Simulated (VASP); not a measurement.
# ThAs (P-6m2) in VASP: single point with LDA

Aim: the single point of ThAs with LDA.

All numbers are computed with VASP 6.6.1; they aren't measurements. Logs are shortened: lines on timing, memory, paths and dates and some standing lists are left out, and cuts for length are marked.

### 1 The cell of the first run

Symmetry: P-6m2, No. 187, hexagonal system. The conventional cell has a = 3.959 Å, b = 3.959 Å, c = 3.832 Å, α = 90.00°, β = 90.00°, γ = 120.00°. Within 4.0 Å of Th (site symmetry -6m2) lie 6 As at 2.98 Å and 8 Th at 3.83 to 3.96 Å. As (site symmetry -6m2) has 6 Th at 2.98 Å and 8 As at 3.83 to 3.96 Å within 4.0 Å.

### 2 Single point, LDA

File POSCAR:

```
ThAs
1.0
    3.9587664290      0.0000000000      0.0000000000
   -1.9793832145      3.4283922952      0.0000000000
    0.0000000000      0.0000000000      3.8316396906
Th As
1 1
Direct
    0.0000000000      0.0000000000      0.0000000000
    0.6666666667      0.3333333333      0.5000000000
```

File INCAR.step1:

```
  ALGO = Normal
  EDIFF = 1E-7
  ENCUT = 520
  ISIF = 2
  ISMEAR = 0
  LASPH = True
  LCHARG = True
  LMAXMIX = 6
  LREAL = False
  LWAVE = False
  NBANDS = 16
  NELM = 100
  PREC = Accurate
  SIGMA = 0.05
```

File KPOINTS.step1:

```
k-points
0
Gamma
  10 10 8
```

File INCAR.step2:

```
  ALGO = Normal
  EDIFF = 1E-7
  ENCUT = 520
  ICHARG = 11
  ISIF = 2
  ISMEAR = -5
  LASPH = True
  LCHARG = False
  LMAXMIX = 6
  LORBIT = 11
  LREAL = False
  LWAVE = False
  NEDOS = 2001
  NELM = 100
  PREC = Accurate
  SIGMA = 0.05
```

File KPOINTS.step2:

```
k-points
0
Gamma
  15 15 12
```

Potentials or basis: VASP PAW LDA potentials, release 64 (Th, As).

Launch:

```bash
$ cat potpaw_LDA.64/Th/POTCAR potpaw_LDA.64/As/POTCAR > POTCAR
$ cp INCAR.step1 INCAR
$ cp KPOINTS.step1 KPOINTS
$ mpirun -np 1 vasp_std > vasp.out
$ cp INCAR.step2 INCAR
$ cp KPOINTS.step2 KPOINTS
$ mpirun -np 1 vasp_std > vasp.out
```

OUTCAR:

```text
EDIFF = 1E-7
   ENCUT = 520
   ICHARG = 11
   ISIF = 2
   ISMEAR = -5
   LASPH = True
   LORBIT = 11
   LREAL = False
   NELM = 100
   PREC = Accurate

 ion  position               nearest neighbor table
   1  0.000  0.000  0.000-   2 2.98   2 2.98   2 2.98   2 2.98   2 2.98   2 2.98
   2  0.667  0.333  0.500-   1 2.98   1 2.98   1 2.98   1 2.98   1 2.98   1 2.98

  LATTYP: Found a hexagonal cell.
 ALAT       =     3.9587664290
 C/A-ratio  =     0.9678872849

  Lattice vectors:

 A1 = (   3.9587664290,   0.0000000000,   0.0000000000)
 A2 = (  -1.9793832145,   3.4283922952,   0.0000000000)
 A3 = (   0.0000000000,   0.0000000000,   3.8316396906)

Analysis of symmetry for initial positions (statically):
=====================================================================
 Subroutine PRICEL returns:
 Original cell was already a primitive cell.

 Routine SETGRP: Setting up the symmetry group for a
 hexagonal supercell.

 Subroutine GETGRP returns: Found 12 space group operations
 (whereof 12 operations were pure point group operations)
 out of a pool of 24 trial point group operations.

The static configuration has the point symmetry D_3h.

Analysis of symmetry for dynamics (positions and initial velocities):
=====================================================================
 Subroutine PRICEL returns:
 Original cell was already a primitive cell.

 Routine SETGRP: Setting up the symmetry group for a
 hexagonal supercell.

 Subroutine GETGRP returns: Found 12 space group operations
 (whereof 12 operations were pure point group operations)
 out of a pool of 24 trial point group operations.

The dynamic configuration has the point symmetry D_3h.

 Subroutine INISYM returns: Found 12 space group operations
 (whereof 12 operations are pure point group operations),
 and found     1 'primitive' translations

----------------------------------------------------------------------------------------

                                     Primitive cell

  volume of cell :      52.0038

  direct lattice vectors                    reciprocal lattice vectors
     3.958766429  0.000000000  0.000000000     0.252603941  0.145840953  0.000000000
    -1.979383215  3.428392295  0.000000000     0.000000000  0.291681906  0.000000000
     0.000000000  0.000000000  3.831639691     0.000000000  0.000000000  0.260984874

  length of vectors
     3.958766429  3.958766429  3.831639691     0.291681906  0.291681906  0.260984874

  position of ions in fractional coordinates (direct lattice)
     0.000000000  0.000000000  0.000000000
     0.666666667  0.333333333  0.500000000

  ion indices of the primitive-cell ions
   primitive index   ion index
                 1           1
                 2           2

----------------------------------------------------------------------------------------

 KPOINTS: k-points

Automatic generation of k-mesh.
 Grid dimensions read from file:
 generate k-points for:   15   15   12

 Generating k-lattice:

  Cartesian coordinates                     Fractional coordinates (reciprocal lattice)
     0.016840263  0.009722730  0.000000000     0.066666667  0.000000000  0.000000000
     0.000000000  0.019445460  0.000000000     0.000000000  0.066666667  0.000000000
     0.000000000  0.000000000  0.021748739     0.000000000  0.000000000  0.083333333

  Length of vectors
     0.019445460  0.019445460  0.021748739

  Shift w.r.t. Gamma in fractional coordinates (k-lattice)
     0.000000000  0.000000000  0.000000000

 TETIRR: Found   2748 inequivalent tetrahedra from    16200

 Subroutine IBZKPT returns following result:
 ===========================================

 Found    189 irreducible k-points:

 Following reciprocal coordinates:
            Coordinates               Weight
  0.000000  0.000000  0.000000      1.000000
  0.066667  0.000000  0.000000      6.000000
  0.133333  0.000000  0.000000      6.000000
  0.200000 -0.000000  0.000000      6.000000
  0.266667  0.000000  0.000000      6.000000
  0.333333  0.000000  0.000000      6.000000
[... 16 lines left out ...]
  0.333333  0.200000  0.000000     12.000000
  0.400000  0.200000  0.000000      6.000000
 [... further k-points ...]
   k-points           NKPTS =    189   k-points in BZ     NKDIM =    189   number of bands    NBANDS=     12
   number of dos      NEDOS =   2001   number of ions     NIONS =      2
   total plane-waves  NPLWV =  25200
   dimension x,y,z NGX =    30 NGY =   30 NGZ =   28
   dimension x,y,z NGXF=    60 NGYF=   60 NGZF=   56
   ions per type =               1   1
   NGX,Y,Z   is equivalent  to a cutoff of  12.60, 12.60, 12.15 a.u.
   NGXF,Y,Z  is equivalent  to a cutoff of  25.20, 25.20, 24.30 a.u.
 SYSTEM =  unknown system
   PREC   = accura    normal or accurate (medium, high low for compatibility)
   ISTART =      0    job   : 0-new  1-cont  2-samecut
   ICHARG =     11    charge: 1-file 2-atom 10-const
   ISPIN  =      1    spin polarized calculation?
   LNONCOLLINEAR =      F non collinear calculations
   LSORBIT =      F    spin-orbit coupling
   LASPH  =      T    aspherical Exc in radial PAW
   ENCUT  =  520.0 eV  38.22 Ry    6.18 a.u.   7.36  7.36  7.12*2*pi/ulx,y,z
   NELM   =    100;   NELMIN=  2; NELMDL=  0     # of ELM steps
   EDIFF  = 0.1E-06   stopping-criterion for ELM
   LREAL  =      F    real-space projection
   EDIFFG = 0.1E-05   stopping-criterion for IOM
   NSW    =      0    number of steps for IOM
   IBRION =     -1    ionic relax: 0-MD 1-quasi-New 2-CG
   NFREE  =      0    steps in history (QN), initial steepest desc. (CG)
   ISIF   =      2    stress and relaxation
   ISYM   =      2    0-nonsym 1-usesym 2-fastsym
   POTIM  = 0.5000    time-step for ionic-motion
   TEBEG  =    0.0;   TEEND  =   0.0 temperature during run
   PSTRESS=    0.0 pullay stress
   NELECT =      17.0000    total number of electrons
   NUPDOWN=      -1.0000    fix difference up-down
   EMIN   =  10.00;   EMAX   =-10.00  energy-range for DOS
   EFERMI =   0.00;   METHOD = LEGACY
   ISMEAR =    -5;   SIGMA  =   0.05  broadening in eV -4-tet -1-fermi 0-gaus
   EFERMI_NEDOS =   21; number of points for ismear=-14 and -15
   IALGO  =     38    algorithm
   IMIX   =      4    mixing-type and parameters
     AMIX     =   0.40;   BMIX     =  1.00
     AMIX_MAG =   1.60;   BMIX_MAG =  1.00
  volume/ion in A,a.u.               =      26.00       175.47
  Fermi-wavevector in a.u.,A,eV,Ry     =   1.127750  2.131138 17.304159  1.271820
  Thomas-Fermi vector in A             =   2.264437
   LORBIT       =     11    0 simple, 1 ext, 2 COOP (PROOUT), +10 PAW based schemes
   GGA     = CA    functional components
   LHFCALC =     F    Hartree Fock is set to
   AEXX    =    0.0000 exact exchange contribution
   IVDW    =     0    specifies the selected vdW correction
   LEPSILON=     F    determine dielectric tensor
   LRPA    =     F    only Hartree local field effects (RPA)
 non-spin polarized calculation
 Fermi weights with tetrahedron method with Bloechl corrections
  energy-cutoff  :      520.00
  volume of cell :       52.00
 maximum number of plane-waves:      1425
 NGX is ok and might be reduce to    30

 number of electron      16.9999999 magnetization

 Free energy of the ion-electron system (eV)
  ---------------------------------------------------
  ext. energy  EPLUGINS =         0.00000000
  ---------------------------------------------------
  free energy    TOTEN  =       -15.87060818 eV

  energy without entropy =      -15.87060818  energy(sigma->0) =      -15.87060818

 E-fermi :   6.7670     XC(G=0): -10.7678

 val. band max:        6.7747077596   @ k =   0.2667   0.0667   0.2500
 cond. band min:       6.7507880764   @ k =   0.2667   0.1333   0.5000
 fundamental gap:     -0.0239196832
 Fermi energy:         6.7669680637

 k-point     1 :       0.0000    0.0000    0.0000
  band No.  band energies     occupation
      1     -32.6880      2.00000
      2     -10.4272      2.00000
      3     -10.4085      2.00000
      4     -10.4085      2.00000
      5      -4.6734      2.00000
      6       4.9185      2.00000
      7       4.9185      2.00000
      8       5.1503      2.00000
      9       6.1394      2.00000
     10       7.1852      0.00000
     11       8.5042      0.00000
     12       8.5092      0.00000

 k-point     2 :       0.0667    0.0000    0.0000
  band No.  band energies     occupation
      1     -32.6860      2.00000
      2     -10.4646      2.00000
      3     -10.4203      2.00000
      4     -10.4184      2.00000
      5      -4.5977      2.00000
      6       4.6831      2.00000
      7       4.9651      2.00000
      8       5.2325      2.00000
      9       6.0453      2.00000
     10       7.3992      0.00000
     11       8.4428      0.00000
     12       8.4892      0.00000

 k-point     3 :       0.1333    0.0000    0.0000
  band No.  band energies     occupation
      1     -32.6801      2.00000
      2     -10.6167      2.00000
      3     -10.4464      2.00000
      4     -10.4007      2.00000
      5      -4.3889      2.00000
      6       4.1965      2.00000
      7       5.0948      2.00000
      8       5.4473      2.00000
      9       5.7978      2.00000
     10       7.7281      0.00000
     11       8.3629      0.00000
     12       8.4528      0.00000
[... 286 lines left out ...]
 k-point    23 :       0.3333    0.2000    0.0000
  band No.  band energies     occupation
      1     -32.6380      2.00000
      2     -11.3534      2.00000
      3     -10.8396      2.00000
      4     -10.2565      2.00000
      5      -2.9157      2.00000
      6       2.7296      2.00000
      7       4.5252      2.00000
      8       4.7945      2.00000
      9       6.6332      1.77792
     10       7.7209      0.00000
     11       8.3382      0.00000
     12       8.4568      0.00000

 k-point    24 :       0.4000    0.2000    0.0000
  band No.  band energies     occupation
      1     -32.6363      2.00000
      2     -11.3727      2.00000
      3     -10.8620      2.00000
      4     -10.2506      2.00000
      5      -2.8527      2.00000
      6       2.7009      2.00000
      7       4.4863      2.00000
      8       4.7315      2.00000
      9       6.6380      1.67353
     10       7.9594      0.00000
     11       8.1854      0.00000
     12       8.4325      0.00000

 [... further k-points ...]

------------------------ aborting loop because EDIFF is reached ----------------------------------------

  FORCE on cell =-STRESS in cart. coord.  units (eV):
  Direction    XX          YY          ZZ          XY          YZ          ZX
  --------------------------------------------------------------------------------------
  -------------------------------------------------------------------------------------
  Total        0.1527683      0.1527683      0.0580497      0.0000000     -0.0000000      0.0000000
  in kB        4.7066155      4.7066155      1.7884452      0.0000000     -0.0000000      0.0000000
  external PRESSURE =       3.7338920 kB  Pullay stress =       0.0000000 kB

 VOLUME and BASIS-vectors are now :
 -----------------------------------------------------------------------------
  energy-cutoff  :      520.00
  volume of cell :       52.00
      direct lattice vectors                 reciprocal lattice vectors
     3.958766429  0.000000000  0.000000000     0.252603941  0.145840953  0.000000000
    -1.979383215  3.428392295  0.000000000     0.000000000  0.291681906  0.000000000
     0.000000000  0.000000000  3.831639691     0.000000000  0.000000000  0.260984874

 POSITION                                       TOTAL-FORCE (eV/Angst)
 -----------------------------------------------------------------------------------
      0.00000      0.00000      0.00000         0.000000      0.000000      0.000000
      1.97938      1.14280      1.91582         0.000000     -0.000000      0.000000
 -----------------------------------------------------------------------------------
    total drift:                               -0.000014      0.000008      0.000000

  FREE ENERGIE OF THE ION-ELECTRON SYSTEM (eV)
  ---------------------------------------------------
  free  energy   TOTEN  =       -15.8706081808 eV

  energy  without entropy=      -15.8706081808  energy(sigma->0) =      -15.87060818

 total charge

# of ion       s       p       d       f       tot
--------------------------------------------------
    1        2.117   5.788   1.149   0.354   9.408
    2        1.218   1.667   0.030   0.000   2.915
--------------------------------------------------
tot          3.335   7.456   1.178   0.354  12.323
```

Wall time 2 min (1 thread of Intel Xeon Platinum 8259CL at 2.50GHz (Skylake/Cascade Lake), shared host); peak memory 0.29 GiB.

Results:

| Item | Value |
| --- | --- |
| Valence electrons inside the program's atomic spheres | Th 9.41; As 2.92 |

Caveat: spin-orbit coupling is left out, which moves the levels of the heavy elements; an odd number of electrons without spin polarisation forces a metal; a magnetic or distorted state may lie lower.
